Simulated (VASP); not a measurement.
# Sn16H2O in VASP: further runs

Sn16H2O is run at these levels: PBE; tasks: single point.

Program: VASP 6.6.1. These are calculated values, not measurements. Logs are shortened: lines on timing, memory, paths and dates and some standing lists are left out, and cuts for length are marked.

### Step 1. The cell of the first run

The cell holds a slab with vacuum, 19 atoms: a = 9.413 Å, b = 9.413 Å, c = 22.804 Å, α = 90.00°, β = 90.00°, γ = 120.00°.

### Step 2. Single point, PBE

Contents of INCAR:

```
ALGO = Normal
DIPOL = 0.5 0.5 0.476
EDIFF = 1E-6
ENCUT = 520
GGA = PE
IDIPOL = 3
ISIF = 2
ISMEAR = 0
KPAR = 2
LASPH = T
LCHARG = F
LDIPOL = T
LREAL = Auto
LWAVE = F
NBANDS = 131
NELM = 80
PREC = Accurate
SIGMA = 0.1
```

Contents of KPOINTS:

```
k-points
0
Gamma
  3 3 1
```

Contents of POSCAR:

```
Sn16H2O
1.0
    9.4134234586      0.0000000000      0.0000000000
   -4.7067117293      8.1522638517      0.0000000000
    0.0000000000      0.0000000000     22.8037675430
Sn O H
16 1 2
Direct
    0.6666666667      0.3333333333      0.3508192225
    0.6666666667      0.8333333333      0.3508192225
    0.1666666667      0.3333333333      0.3508192225
    0.1666666667      0.8333333333      0.3508192225
    0.5000000000      0.5000000000      0.3929505724
    0.5000000000      0.0000000000      0.3929505724
    0.0000000000      0.5000000000      0.3929505724
    0.0000000000      0.0000000000      0.3929505724
    0.2028977187      0.4155454668      0.4856536999
    0.2056134186     -0.0844005940      0.4856124975
    0.7083886175      0.4164571200      0.4854978710
    0.7071814099     -0.0817865644      0.4855947017
    1.0399516156      0.5872142266      0.5405196204
    1.0411885596      0.0849952941      0.5388188864
    0.5390734994      0.5854736913      0.5360795336
    0.5402195218      0.0857197763      0.5383710060
    0.8522865143      0.6579008157      0.6563533210
    0.8157774187      0.5688410904      0.6844344902
    0.7522036154      0.6344706017      0.6355403221
```

Potentials or basis: VASP PAW PBE potentials, release 64 (Sn_d, O, H).

Launch:

```bash
$ cat potpaw_PBE.64/Sn_d/POTCAR potpaw_PBE.64/O/POTCAR potpaw_PBE.64/H/POTCAR > POTCAR
$ mpirun -np 4 vasp_std > vasp.out
```

OUTCAR:

```text
EDIFF = 1E-6
   ENCUT = 520
   GGA = PE
   ISIF = 2
   ISMEAR = 0
   LASPH = T
   LREAL = Auto
   NELM = 80
   PREC = Accurate

 ion  position               nearest neighbor table
   1  0.667  0.333  0.351-   6 2.88   7 2.88   5 2.88  11 3.15
   2  0.667  0.833  0.351-   5 2.88   8 2.88   6 2.88  12 3.15
   3  0.167  0.333  0.351-   8 2.88   5 2.88   7 2.88   9 3.15
   4  0.167  0.833  0.351-   7 2.88   6 2.88   8 2.88  10 3.15
   5  0.500  0.500  0.393-   2 2.88   3 2.88   1 2.88  11 3.23   9 3.27  15 3.34
   6  0.500  0.000  0.393-   1 2.88   4 2.88   2 2.88  12 3.22  10 3.25  16 3.39
   7  0.000  0.500  0.393-   4 2.88   1 2.88   3 2.88   9 3.20  11 3.23  13 3.44
   8  0.000  0.000  0.393-   3 2.88   2 2.88   4 2.88  10 3.22  12 3.25  14 3.40
   9  0.203  0.416  0.486-  14 2.96  15 2.97  13 3.00   3 3.15   7 3.20   5 3.27
  10  0.206  0.916  0.486-  13 2.96  14 2.98  16 2.98   4 3.15   8 3.22   6 3.25
  11  0.708  0.416  0.485-  16 2.95  13 2.98  15 2.99   1 3.15   7 3.23   5 3.23
  12  0.707  0.918  0.486-  15 2.95  16 2.98  14 2.98   2 3.15   6 3.22   8 3.25
  13  0.040  0.587  0.541-  10 2.96  11 2.98   9 3.00   7 3.44
  14  0.041  0.085  0.539-   9 2.96  10 2.98  12 2.98   8 3.40
  15  0.539  0.585  0.536-  12 2.95   9 2.97  11 2.99   5 3.34
  16  0.540  0.086  0.538-  11 2.95  12 2.98  10 2.98   6 3.39
  17  0.852  0.658  0.656-  18 0.97  19 0.98
  18  0.816  0.569  0.684-  17 0.97
  19  0.752  0.634  0.636-  17 0.98

  LATTYP: Found a hexagonal cell.
 ALAT       =     9.4134234586
 C/A-ratio  =     2.4224733587

  Lattice vectors:

 A1 = (   9.4134234586,   0.0000000000,   0.0000000000)
 A2 = (  -4.7067117293,   8.1522638517,   0.0000000000)
 A3 = (   0.0000000000,   0.0000000000,  22.8037675430)

Analysis of symmetry for initial positions (statically):
=====================================================================
 Subroutine PRICEL returns:
 Original cell was already a primitive cell.

 Routine SETGRP: Setting up the symmetry group for a
 hexagonal supercell.

 Subroutine GETGRP returns: Found  1 space group operations
 (whereof  1 operations were pure point group operations)
 out of a pool of 24 trial point group operations.

The static configuration has the point symmetry C_1 .

Analysis of symmetry for dynamics (positions and initial velocities):
=====================================================================
 Subroutine PRICEL returns:
 Original cell was already a primitive cell.

 Routine SETGRP: Setting up the symmetry group for a
 hexagonal supercell.

 Subroutine GETGRP returns: Found  1 space group operations
 (whereof  1 operations were pure point group operations)
 out of a pool of 24 trial point group operations.

The dynamic configuration has the point symmetry C_1 .

 Subroutine INISYM returns: Found  1 space group operations
 (whereof  1 operations are pure point group operations),
 and found     1 'primitive' translations

----------------------------------------------------------------------------------------

                                     Primitive cell

  volume of cell :    1749.9774

  direct lattice vectors                    reciprocal lattice vectors
     9.413423459  0.000000000  0.000000000     0.106231278  0.061332657  0.000000000
    -4.706711729  8.152263852  0.000000000     0.000000000  0.122665313  0.000000000
     0.000000000  0.000000000 22.803767543     0.000000000  0.000000000  0.043852403

  length of vectors
     9.413423459  9.413423459 22.803767543     0.122665313  0.122665313  0.043852403

  position of ions in fractional coordinates (direct lattice)
     0.666666667  0.333333333  0.350819223
     0.666666667  0.833333333  0.350819223
     0.166666667  0.333333333  0.350819223
     0.166666667  0.833333333  0.350819223
     0.500000000  0.500000000  0.392950572
     0.500000000  0.000000000  0.392950572
[... 11 lines left out ...]
     0.815777419  0.568841090  0.684434490
     0.752203615  0.634470602  0.635540322

  ion indices of the primitive-cell ions
   primitive index   ion index
                 1           1
                 2           2
                 3           3
                 4           4
                 5           5
                 6           6
[... 11 lines left out ...]
                18          18
                19          19

----------------------------------------------------------------------------------------

 KPOINTS: k-points

Automatic generation of k-mesh.
 Grid dimensions read from file:
 generate k-points for:    3    3    1

 Generating k-lattice:

  Cartesian coordinates                     Fractional coordinates (reciprocal lattice)
     0.035410426  0.020444219  0.000000000     0.333333333  0.000000000  0.000000000
     0.000000000  0.040888438  0.000000000     0.000000000  0.333333333  0.000000000
     0.000000000  0.000000000  0.043852403     0.000000000  0.000000000  1.000000000

  Length of vectors
     0.040888438  0.040888438  0.043852403

  Shift w.r.t. Gamma in fractional coordinates (k-lattice)
     0.000000000  0.000000000  0.000000000

 Subroutine IBZKPT returns following result:
 ===========================================

 Found      5 irreducible k-points:

 Following reciprocal coordinates:
            Coordinates               Weight
  0.000000  0.000000  0.000000      1.000000
  0.333333 -0.000000  0.000000      2.000000
  0.000000  0.333333  0.000000      2.000000
 -0.333333  0.333333  0.000000      2.000000
  0.333333  0.333333  0.000000      2.000000
   k-points           NKPTS =      5   k-points in BZ     NKDIM =      5   number of bands    NBANDS=    132
   number of dos      NEDOS =    301   number of ions     NIONS =     19
   total plane-waves  NPLWV = 882000
   dimension x,y,z NGX =    70 NGY =   70 NGZ =  180
   dimension x,y,z NGXF=   140 NGYF=  140 NGZF=  360
   ions per type =              16   1   2
   NGX,Y,Z   is equivalent  to a cutoff of  12.36, 12.36, 13.12 a.u.
   NGXF,Y,Z  is equivalent  to a cutoff of  24.72, 24.72, 26.25 a.u.
 SYSTEM =  unknown system
   PREC   = accura    normal or accurate (medium, high low for compatibility)
   ISTART =      0    job   : 0-new  1-cont  2-samecut
   ICHARG =      2    charge: 1-file 2-atom 10-const
   ISPIN  =      1    spin polarized calculation?
   LNONCOLLINEAR =      F non collinear calculations
   LSORBIT =      F    spin-orbit coupling
   LASPH  =      T    aspherical Exc in radial PAW
   ENCUT  =  520.0 eV  38.22 Ry    6.18 a.u.  17.50 17.50 42.40*2*pi/ulx,y,z
   NELM   =     80;   NELMIN=  2; NELMDL= -5     # of ELM steps
   EDIFF  = 0.1E-05   stopping-criterion for ELM
   LREAL  =      T    real-space projection
   EDIFFG = 0.1E-04   stopping-criterion for IOM
   NSW    =      0    number of steps for IOM
   IBRION =     -1    ionic relax: 0-MD 1-quasi-New 2-CG
   NFREE  =      0    steps in history (QN), initial steepest desc. (CG)
   ISIF   =      2    stress and relaxation
   ISYM   =      2    0-nonsym 1-usesym 2-fastsym
   POTIM  = 0.5000    time-step for ionic-motion
   TEBEG  =    0.0;   TEEND  =   0.0 temperature during run
   PSTRESS=    0.0 pullay stress
   NELECT =     232.0000    total number of electrons
   NUPDOWN=      -1.0000    fix difference up-down
   EMIN   =  10.00;   EMAX   =-10.00  energy-range for DOS
   EFERMI =   0.00;   METHOD = LEGACY
   ISMEAR =     0;   SIGMA  =   0.10  broadening in eV -4-tet -1-fermi 0-gaus
   EFERMI_NEDOS =   21; number of points for ismear=-14 and -15
   IALGO  =     38    algorithm
   IMIX   =      4    mixing-type and parameters
     AMIX     =   0.40;   BMIX     =  1.00
     AMIX_MAG =   1.60;   BMIX_MAG =  1.00
  volume/ion in A,a.u.               =      92.10       621.55
  Fermi-wavevector in a.u.,A,eV,Ry     =   0.834757  1.577462  9.480799  0.696819
  Thomas-Fermi vector in A             =   1.948202
   LORBIT       =      0    0 simple, 1 ext, 2 COOP (PROOUT), +10 PAW based schemes
   GGA     = PE    functional components
   LHFCALC =     F    Hartree Fock is set to
   AEXX    =    0.0000 exact exchange contribution
   IVDW    =     0    specifies the selected vdW correction
   LEPSILON=     F    determine dielectric tensor
   LRPA    =     F    only Hartree local field effects (RPA)
 non-spin polarized calculation
 Gauss-broadening in eV      SIGMA  =   0.10
  energy-cutoff  :      520.00
  volume of cell :     1749.98
 maximum number of plane-waves:     47191
 NGX is ok and might be reduce to    70

 dipolmoment           0.000000      0.000000      0.000025 electrons x Angstroem

 number of electron     231.9999990 magnetization

 dipolmoment           0.000000      0.000000     -0.058712 electrons x Angstroem

 Free energy of the ion-electron system (eV)
  ---------------------------------------------------
  ext. energy  EPLUGINS =         0.00000000
  ---------------------------------------------------
  free energy    TOTEN  =       -71.85032138 eV

  energy without entropy =      -71.83741557  energy(sigma->0) =      -71.84386848

 E-fermi :  -1.1462     XC(G=0):  -3.4809

 val. band max:       -1.2316885553   @ k =   0.0000   0.3333   0.0000
 cond. band min:      -1.0522263078   @ k =   0.0000   0.3333   0.0000
 fundamental gap:      0.1794622475
 Fermi energy:        -1.1462381965

 k-point     1 :       0.0000    0.0000    0.0000
  band No.  band energies     occupation
      1     -22.6796      2.00000
      2     -22.6713      2.00000
      3     -22.6705      2.00000
      4     -22.6678      2.00000
      5     -22.6489      2.00000
      6     -22.6419      2.00000
[... 120 lines left out ...]
    127       0.6586      0.00000
    128       1.0308      0.00000

 k-point     2 :       0.3333   -0.0000    0.0000
  band No.  band energies     occupation
      1     -22.6868      2.00000
      2     -22.6840      2.00000
      3     -22.6723      2.00000
      4     -22.6705      2.00000
      5     -22.6517      2.00000
      6     -22.6506      2.00000
[... 120 lines left out ...]
    127       1.1968      0.00000
    128       1.2916      0.00000

 k-point     3 :       0.0000    0.3333    0.0000
  band No.  band energies     occupation
      1     -22.6801      2.00000
      2     -22.6790      2.00000
      3     -22.6776      2.00000
      4     -22.6724      2.00000
      5     -22.6498      2.00000
      6     -22.6415      2.00000
[... 120 lines left out ...]
    127       1.0817      0.00000
    128       1.1268      0.00000

 k-point     4 :      -0.3333    0.3333    0.0000
  band No.  band energies     occupation
      1     -22.6867      2.00000
      2     -22.6840      2.00000
      3     -22.6726      2.00000
      4     -22.6702      2.00000
      5     -22.6523      2.00000
      6     -22.6504      2.00000
[... 120 lines left out ...]
    127       1.2121      0.00000
    128       1.3086      0.00000

 k-point     5 :       0.3333    0.3333    0.0000
  band No.  band energies     occupation
      1     -22.6912      2.00000
      2     -22.6816      2.00000
      3     -22.6781      2.00000
      4     -22.6685      2.00000
      5     -22.6579      2.00000
      6     -22.6450      2.00000
[... 120 lines left out ...]
    127       1.2894      0.00000
    128       1.5312      0.00000
 [bands above 128 left out]

------------------------ aborting loop because EDIFF is reached ----------------------------------------

 vacuum level on the upper side and lower side of the slab       (xc-potential included)        -0.101         0.047

  FORCE on cell =-STRESS in cart. coord.  units (eV):
  Direction    XX          YY          ZZ          XY          YZ          ZX
  --------------------------------------------------------------------------------------
  -------------------------------------------------------------------------------------
  Total        1.0950115      2.0867331      2.0671739     -0.1357727      0.4313005      0.1355954
  in kB        1.0025288      1.9104913      1.8925840     -0.1243056      0.3948737      0.1241432
  external PRESSURE =       1.6018680 kB  Pullay stress =       0.0000000 kB

 VOLUME and BASIS-vectors are now :
 -----------------------------------------------------------------------------
  energy-cutoff  :      520.00
  volume of cell :     1749.98
      direct lattice vectors                 reciprocal lattice vectors
     9.413423459  0.000000000  0.000000000     0.106231278  0.061332657  0.000000000
    -4.706711729  8.152263852  0.000000000     0.000000000  0.122665313  0.000000000
     0.000000000  0.000000000 22.803767543     0.000000000  0.000000000  0.043852403

 POSITION                                       TOTAL-FORCE (eV/Angst)
 -----------------------------------------------------------------------------------
      4.70671      2.71742      8.00000         0.004641     -0.110250     -0.607235
      2.35336      6.79355      8.00000         0.005246     -0.110657     -0.617059
      0.00000      2.71742      8.00000         0.008091     -0.121778     -0.625625
     -2.35336      6.79355      8.00000         0.001728     -0.122733     -0.594741
      2.35336      4.07613      8.96075        -0.020337      0.100609      0.638636
      4.70671      0.00000      8.96075        -0.005510      0.110363      0.636462
[... 11 lines left out ...]
      5.00189      4.63734     15.60769         0.046243     -0.067029      0.077931
      4.09454      5.17237     14.49271        -0.089788      0.011651     -0.086205
 -----------------------------------------------------------------------------------
    total drift:                               -0.004705      0.008386      0.121664

  FREE ENERGIE OF THE ION-ELECTRON SYSTEM (eV)
  ---------------------------------------------------
  free  energy   TOTEN  =       -71.8503213807 eV

  energy  without entropy=      -71.8374155714  energy(sigma->0) =      -71.84386848

 vacuum level on the upper side and lower side of the slab         2.980         3.122
```

It took 10 min on 4 MPI ranks of Intel Xeon 6975P-C (Granite Rapids), shared host; peak memory 1.1 GiB.

Results:

```yaml
Free_energy: -71.8503 eV
Largest_force: 0.648 eV/Å
Band_gap_on_the_k_mesh: 0.18 eV
```

Forces in eV/Å, atoms in the order of the input:
```
Sn   0.005 -0.110 -0.607
Sn   0.005 -0.111 -0.617
Sn   0.008 -0.122 -0.626
Sn   0.002 -0.123 -0.595
Sn  -0.020  0.101  0.639
Sn  -0.006  0.110  0.636
Sn   0.001  0.121  0.636
Sn  -0.009  0.122  0.636
Sn   0.016  0.011 -0.024
Sn  -0.007 -0.005 -0.008
Sn   0.008  0.003 -0.013
Sn   0.001 -0.002 -0.016
Sn   0.006 -0.017 -0.007
Sn   0.003  0.006 -0.002
Sn  -0.038  0.009 -0.006
Sn   0.009  0.002  0.002
O    0.057  0.059 -0.022
H    0.046 -0.067  0.078
H   -0.090  0.012 -0.086
```

Caveat: spin-orbit coupling is left out, which moves the levels of the heavy elements.

### Step 3. Single point, PBE

Contents of INCAR:

```
SYSTEM = Sn16H2O
PREC = Accurate ; ENCUT = 520
EDIFF = 1E-7 ; ISMEAR = 0
SIGMA = 0.1 ; LREAL = Auto
LASPH = .True. ; NELM = 60
ALGO = Normal ; ISIF = 2
LWAVE = .False. ; LCHARG = .False.
LDIPOL = .True. ; IDIPOL = 3
DIPOL = 0.5 0.5 0.476 ; GGA = PE
NBANDS = 131 ; KPAR = 2
```

Contents of KPOINTS:

```
regular mesh
0
Gamma
  3 3 1
  0 0 0
```

POSCAR is that of step 2.

Potentials or basis: VASP PAW PBE potentials, release 64 (Sn_d, O, H).

Launch:

```bash
$ cat potpaw_PBE.64/Sn_d/POTCAR potpaw_PBE.64/O/POTCAR potpaw_PBE.64/H/POTCAR > POTCAR
$ mpirun -np 4 vasp_std > vasp.out
```

Run time: 10 min. Hardware: 4 MPI ranks of Intel Xeon 6975P-C (Granite Rapids), shared host; peak memory 1.1 GiB.

It converged, with:

| Property | Result |
| --- | --- |
| Free energy | -71.8503 eV |
| Largest force | 0.648 eV/Å |
| Band gap on the k mesh | 0.18 eV |

Forces on the atoms (eV/Å):
```
Sn   0.005 -0.110 -0.607
Sn   0.005 -0.111 -0.617
Sn   0.008 -0.122 -0.626
Sn   0.002 -0.123 -0.595
Sn  -0.020  0.101  0.639
Sn  -0.006  0.110  0.636
Sn   0.001  0.121  0.636
Sn  -0.009  0.122  0.636
Sn   0.016  0.011 -0.024
Sn  -0.007 -0.005 -0.008
Sn   0.008  0.003 -0.013
Sn   0.001 -0.002 -0.016
Sn   0.006 -0.017 -0.007
Sn   0.003  0.006 -0.002
Sn  -0.038  0.009 -0.006
Sn   0.009  0.002  0.002
O    0.057  0.059 -0.022
H    0.046 -0.067  0.078
H   -0.090  0.012 -0.086
```

Levels at points of the mesh, in eV from the valence-band top:
```tsv
k point	band 112	band 113	band 114	band 115	band 116	band 117	band 118	band 119	band 120	band 121
(0.00, 0.00, 0.00)	-0.60	-0.59	-0.57	-0.48	-0.31	0.22	0.24	0.34	0.55	0.69
```

Caveat: spin-orbit coupling is left out, which moves the levels of the heavy elements.
